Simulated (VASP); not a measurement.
# H16SO10 in VASP: single point with PBE+D3(BJ)

Aim: the single point of H16SO10 with PBE+D3(BJ).

Everything below comes from runs of VASP 6.6.1. Logs are shortened: lines on timing, memory, paths and dates and some standing lists are left out, and cuts for length are marked.

### Step 1. The cell of the first run

The cell holds a disordered packing, 27 atoms: a = 7.266 Å, b = 7.266 Å, c = 7.266 Å, α = 90.00°, β = 90.00°, γ = 90.00°.

### Step 2. Single point, PBE+D3(BJ)

The input, INCAR:

```
SYSTEM = H16SO10
  PREC = Accurate
  ENCUT = 520
  EDIFF = 1E-6
  ISMEAR = -1
  SIGMA = 0.05
  LREAL = .FALSE.
  LASPH = .TRUE.
  NELM = 120
  ALGO = Normal
  ISIF = 2
  LWAVE = .FALSE.
  LCHARG = .FALSE.
  GGA = PE
  IVDW = 12
  NBANDS = 60
  GGA_COMPAT = .FALSE.
```

The input, KPOINTS:

```
Automatic mesh
0
G
  1 1 1
  0 0 0
```

The input, POSCAR:

```
H16SO10
1.0
    7.2663080000      0.0000000000      0.0000000000
    0.0000000000      7.2663080000      0.0000000000
    0.0000000000      0.0000000000      7.2663080000
O H S
10 16 1
Direct
    0.7555969276      0.6319577976      0.1623245257
    0.2830598428      0.8777772701     -0.0300840537
    0.9517350489      0.3663208331      0.8846996301
    0.2757796669      0.9322753729      0.3787893384
    0.8004202409      0.8351146139      0.8053608518
    0.5053047572      0.1530213143      0.0967341324
   -0.0968855160     -0.0347769459      0.2289333180
    0.2568842389      0.5197412496      0.7149985935
    0.8034616754      0.3369524110      0.5099288387
    0.6195718651      0.5632021103      0.6613675060
    0.7480277467      0.6901579179      0.0353411939
    0.8682125778      0.5612478854      0.1250703934
    0.3456913745      0.9650843317      0.0598791023
    0.1754123277      0.9380279504     -0.0935275521
    1.0406522817      0.3928955392      0.7997321336
    1.0107333738      0.3277455346      0.9991181216
    0.1532827951      0.9509368444      0.3222819622
    0.2800872190      1.0161418976      0.4903040168
    0.7909794080      0.9307615367      0.7058605278
    0.7546473395      0.7115305324      0.7619825639
    0.6027132348      0.1256071171      0.1670449422
    0.5782303750      0.2443744471      0.0272628135
   -0.1587738918     -0.0738476817      0.3301263861
   -0.0755817122     -0.1510120408      0.1701964739
    0.2403283758      0.6568810461      0.6604316800
    0.3299887646      0.5626241002      0.8228250165
    0.6205214533      0.4332874412      0.5156401298
```

Potentials or basis: VASP PAW PBE potentials, release 64 (O, H, S).

Started as:

```sh
cat potpaw_PBE.64/O/POTCAR potpaw_PBE.64/H/POTCAR potpaw_PBE.64/S/POTCAR > POTCAR
mpirun -np 1 vasp_gam > vasp.out
```

OUTCAR:

```text
SYSTEM = H16SO10
   PREC = Accurate
   ENCUT = 520
   EDIFF = 1E-6
   ISMEAR = -1
   LREAL = .FALSE.
   LASPH = .TRUE.
   NELM = 120
   ISIF = 2
   GGA = PE
   IVDW = 12
 IVDW          = 12

 ion  position               nearest neighbor table
   1  0.756  0.632  0.162-  12 1.00  11 1.02
   2  0.283  0.878  0.970-  14 1.01  13 1.02
   3  0.952  0.366  0.885-  15 0.91  16 0.98
   4  0.276  0.932  0.379-  17 0.99  18 1.01
   5  0.800  0.835  0.805-  19 1.01  20 1.01
   6  0.505  0.153  0.097-  21 0.90  22 0.99
   7  0.903  0.965  0.229-  23 0.91  24 0.96
   8  0.257  0.520  0.715-  26 1.00  25 1.08
   9  0.803  0.337  0.510-  27 1.50
  10  0.620  0.563  0.661-  27 1.42
  11  0.748  0.690  0.035-   1 1.02
  12  0.868  0.561  0.125-   1 1.00
  13  0.346  0.965  0.060-   2 1.02
  14  0.175  0.938  0.906-   2 1.01
[... 10 lines left out ...]
  25  0.240  0.657  0.660-   8 1.08
  26  0.330  0.563  0.823-   8 1.00
  27  0.621  0.433  0.516-  10 1.42   9 1.50

  LATTYP: Found a simple cubic cell.
 ALAT       =     7.2663080000

  Lattice vectors:

 A1 = (   7.2663080000,   0.0000000000,   0.0000000000)
 A2 = (   0.0000000000,   7.2663080000,   0.0000000000)
 A3 = (   0.0000000000,   0.0000000000,   7.2663080000)

Analysis of symmetry for initial positions (statically):
=====================================================================
 Subroutine PRICEL returns:
 Original cell was already a primitive cell.

 Routine SETGRP: Setting up the symmetry group for a
 simple cubic supercell.

 Subroutine GETGRP returns: Found  1 space group operations
 (whereof  1 operations were pure point group operations)
 out of a pool of 48 trial point group operations.

The static configuration has the point symmetry C_1 .

Analysis of symmetry for dynamics (positions and initial velocities):
=====================================================================
 Subroutine PRICEL returns:
 Original cell was already a primitive cell.

 Routine SETGRP: Setting up the symmetry group for a
 simple cubic supercell.

 Subroutine GETGRP returns: Found  1 space group operations
 (whereof  1 operations were pure point group operations)
 out of a pool of 48 trial point group operations.

The dynamic configuration has the point symmetry C_1 .

 Subroutine INISYM returns: Found  1 space group operations
 (whereof  1 operations are pure point group operations),
 and found     1 'primitive' translations

----------------------------------------------------------------------------------------

                                     Primitive cell

  volume of cell :     383.6555

  direct lattice vectors                    reciprocal lattice vectors
     7.266308000  0.000000000  0.000000000     0.137621472  0.000000000  0.000000000
     0.000000000  7.266308000  0.000000000     0.000000000  0.137621472  0.000000000
     0.000000000  0.000000000  7.266308000     0.000000000  0.000000000  0.137621472

  length of vectors
     7.266308000  7.266308000  7.266308000     0.137621472  0.137621472  0.137621472

  position of ions in fractional coordinates (direct lattice)
     0.755596928  0.631957798  0.162324526
     0.283059843  0.877777270  0.969915946
     0.951735049  0.366320833  0.884699630
     0.275779667  0.932275373  0.378789338
     0.800420241  0.835114614  0.805360852
     0.505304757  0.153021314  0.096734132
[... 19 lines left out ...]
     0.329988765  0.562624100  0.822825016
     0.620521453  0.433287441  0.515640130

  ion indices of the primitive-cell ions
   primitive index   ion index
                 1           1
                 2           2
                 3           3
                 4           4
                 5           5
                 6           6
[... 19 lines left out ...]
                26          26
                27          27

----------------------------------------------------------------------------------------

 KPOINTS: Automatic mesh

Automatic generation of k-mesh.
 Grid dimensions read from file:
 generate k-points for:    1    1    1

 Generating k-lattice:

  Cartesian coordinates                     Fractional coordinates (reciprocal lattice)
     0.137621472  0.000000000  0.000000000     1.000000000  0.000000000  0.000000000
     0.000000000  0.137621472  0.000000000     0.000000000  1.000000000  0.000000000
     0.000000000  0.000000000  0.137621472     0.000000000  0.000000000  1.000000000

  Length of vectors
     0.137621472  0.137621472  0.137621472

  Shift w.r.t. Gamma in fractional coordinates (k-lattice)
     0.000000000  0.000000000  0.000000000

 Subroutine IBZKPT returns following result:
 ===========================================

 Found      1 irreducible k-points:

 Following reciprocal coordinates:
            Coordinates               Weight
  0.000000  0.000000  0.000000      1.000000
   k-points           NKPTS =      1   k-points in BZ     NKDIM =      1   number of bands    NBANDS=     60
   number of dos      NEDOS =    301   number of ions     NIONS =     27
   total plane-waves  NPLWV = 157464
   dimension x,y,z NGX =    54 NGY =   54 NGZ =   54
   dimension x,y,z NGXF=   108 NGYF=  108 NGZF=  108
   ions per type =              10  16   1
   NGX,Y,Z   is equivalent  to a cutoff of  12.35, 12.35, 12.35 a.u.
   NGXF,Y,Z  is equivalent  to a cutoff of  24.71, 24.71, 24.71 a.u.
 SYSTEM =  H16SO10
   PREC   = accura    normal or accurate (medium, high low for compatibility)
   ISTART =      0    job   : 0-new  1-cont  2-samecut
   ICHARG =      2    charge: 1-file 2-atom 10-const
   ISPIN  =      1    spin polarized calculation?
   LNONCOLLINEAR =      F non collinear calculations
   LSORBIT =      F    spin-orbit coupling
   LASPH  =      T    aspherical Exc in radial PAW
   ENCUT  =  520.0 eV  38.22 Ry    6.18 a.u.  13.51 13.51 13.51*2*pi/ulx,y,z
   NELM   =    120;   NELMIN=  2; NELMDL= -5     # of ELM steps
   EDIFF  = 0.1E-05   stopping-criterion for ELM
   LREAL  =      F    real-space projection
   EDIFFG = 0.1E-04   stopping-criterion for IOM
   NSW    =      0    number of steps for IOM
   IBRION =     -1    ionic relax: 0-MD 1-quasi-New 2-CG
   NFREE  =      0    steps in history (QN), initial steepest desc. (CG)
   ISIF   =      2    stress and relaxation
   ISYM   =      2    0-nonsym 1-usesym 2-fastsym
   POTIM  = 0.5000    time-step for ionic-motion
   TEBEG  =    0.0;   TEEND  =   0.0 temperature during run
   PSTRESS=    0.0 pullay stress
   NELECT =      82.0000    total number of electrons
   NUPDOWN=      -1.0000    fix difference up-down
   EMIN   =  10.00;   EMAX   =-10.00  energy-range for DOS
   EFERMI =   0.00;   METHOD = LEGACY
   ISMEAR =    -1;   SIGMA  =   0.05  broadening in eV -4-tet -1-fermi 0-gaus
   EFERMI_NEDOS =   21; number of points for ismear=-14 and -15
   IALGO  =     38    algorithm
   IMIX   =      4    mixing-type and parameters
     AMIX     =   0.40;   BMIX     =  1.00
     AMIX_MAG =   1.60;   BMIX_MAG =  1.00
  volume/ion in A,a.u.               =      14.21        95.89
  Fermi-wavevector in a.u.,A,eV,Ry     =   0.978811  1.849685 13.035355  0.958072
  Thomas-Fermi vector in A             =   2.109616
   LORBIT       =      0    0 simple, 1 ext, 2 COOP (PROOUT), +10 PAW based schemes
   GGA     = PE    functional components
   LHFCALC =     F    Hartree Fock is set to
   AEXX    =    0.0000 exact exchange contribution
   IVDW    =    12    specifies the selected vdW correction
   LEPSILON=     F    determine dielectric tensor
   LRPA    =     F    only Hartree local field effects (RPA)
 non-spin polarized calculation
  energy-cutoff  :      520.00
  volume of cell :      383.66
 maximum number of plane-waves:      5198
 NGX is ok and might be reduce to    54

 number of electron      82.0000026 magnetization

 Free energy of the ion-electron system (eV)
  ---------------------------------------------------
  ext. energy  EPLUGINS =         0.00000000
  ---------------------------------------------------
  free energy    TOTEN  =      -130.91731099 eV

  energy without entropy =     -130.91731053  energy(sigma->0) =     -130.91731076

 E-fermi :  -2.6867     XC(G=0):  -6.0451

 val. band max:       -3.4763461010   @ k =   0.0000   0.0000   0.0000
 cond. band min:      -1.8971262549   @ k =   0.0000   0.0000   0.0000
 fundamental gap:      1.5792198461
 Fermi energy:        -2.6867304598

 k-point     1 :       0.0000    0.0000    0.0000
  band No.  band energies     occupation
      1     -26.2369      2.00000
      2     -23.2977      2.00000
      3     -23.2018      2.00000
      4     -23.1719      2.00000
      5     -22.5673      2.00000
      6     -22.4466      2.00000
[... 45 lines left out ...]
     52       4.6717      0.00000
     53       4.9198      0.00000
 [bands above 53 left out]

------------------------ aborting loop because EDIFF is reached ----------------------------------------

 Edisp (eV)   -0.82481

 E8    (eV) :    -0.1823

  FORCE on cell =-STRESS in cart. coord.  units (eV):
  Direction    XX          YY          ZZ          XY          YZ          ZX
  --------------------------------------------------------------------------------------
  -------------------------------------------------------------------------------------
  Total       0.06303    -3.30758     2.19216     1.20668     1.88585    -2.41046
  in kB       0.26320   -13.81273     9.15465     5.03918     7.87548   -10.06630
  external pressure =       -1.46 kB  Pullay stress =        0.00 kB

 VOLUME and BASIS-vectors are now :
 -----------------------------------------------------------------------------
  energy-cutoff  :      520.00
  volume of cell :      383.66
      direct lattice vectors                 reciprocal lattice vectors
     7.266308000  0.000000000  0.000000000     0.137621472  0.000000000  0.000000000
     0.000000000  7.266308000  0.000000000     0.000000000  0.137621472  0.000000000
     0.000000000  0.000000000  7.266308000     0.000000000  0.000000000  0.137621472

 POSITION                                       TOTAL-FORCE (eV/Angst)
 -----------------------------------------------------------------------------------
      5.49040      4.59200      1.17950         1.402754     -0.275560     -2.184929
      2.05680      6.37820      7.04771        -0.739399      0.546762     -0.119339
      6.91560      2.66180      6.42850        -3.217102     -1.060868      3.256637
      2.00390      6.77420      2.75240         0.073396      0.851261      1.639075
      5.81610      6.06820      5.85200         0.217719      0.243654     -0.616054
      3.67170      1.11190      0.70290        -2.444656      2.468042     -2.972221
[... 19 lines left out ...]
      2.39780      4.08820      5.97890        -0.438974     -0.507069     -0.338115
      4.50890      3.14840      3.74680         3.081264     -2.316386     -0.946805
 -----------------------------------------------------------------------------------
    total drift:                               -0.003918      0.000297     -0.001401

  FREE ENERGIE OF THE ION-ELECTRON SYSTEM (eV)
  ---------------------------------------------------
  free  energy   TOTEN  =      -131.7421175751 eV

  energy  without entropy=     -131.7421171098  energy(sigma->0) =     -131.74211734
```

It took 44 s on 1 thread of Intel Xeon 8481C, shared host; peak memory 0.4 GiB.

What came out:

```
Free energy                : -131.7421 eV
Pressure                   : -0.1 GPa
Largest force              : 5.785 eV/Å
Dispersion energy per atom : -0.031 eV
```

Forces on the atoms (eV/Å):
```
O    1.403 -0.276 -2.185
O   -0.739  0.547 -0.119
O   -3.217 -1.061  3.257
O    0.073  0.851  1.639
O    0.218  0.244 -0.616
O   -2.445  2.468 -2.972
O    2.261  2.156 -2.436
O    0.010  3.710 -0.550
O   -2.290  0.426 -0.803
O   -0.747  1.500  1.218
H   -0.820  0.092  1.291
H   -0.764 -0.137  0.764
H   -0.858 -0.540 -1.393
H    1.323 -0.357  1.114
H    2.995  1.065 -2.374
H    0.144 -0.103 -0.476
H    0.126  0.188  0.231
H   -0.246 -1.009 -1.572
H   -0.149 -1.344  1.125
H    0.348  1.444 -0.348
H    3.790 -2.264  3.738
H   -1.018  0.010 -0.642
H   -2.152 -0.979  3.417
H    0.022 -0.621 -0.802
H    0.091 -3.185  0.778
H   -0.439 -0.507 -0.338
S    3.081 -2.316 -0.947
```

Caveat: the k points lie up to 0.86 Å⁻¹ apart, too coarse for converged energies, forces and pressures; the atoms stand as in a frame of molecular dynamics.
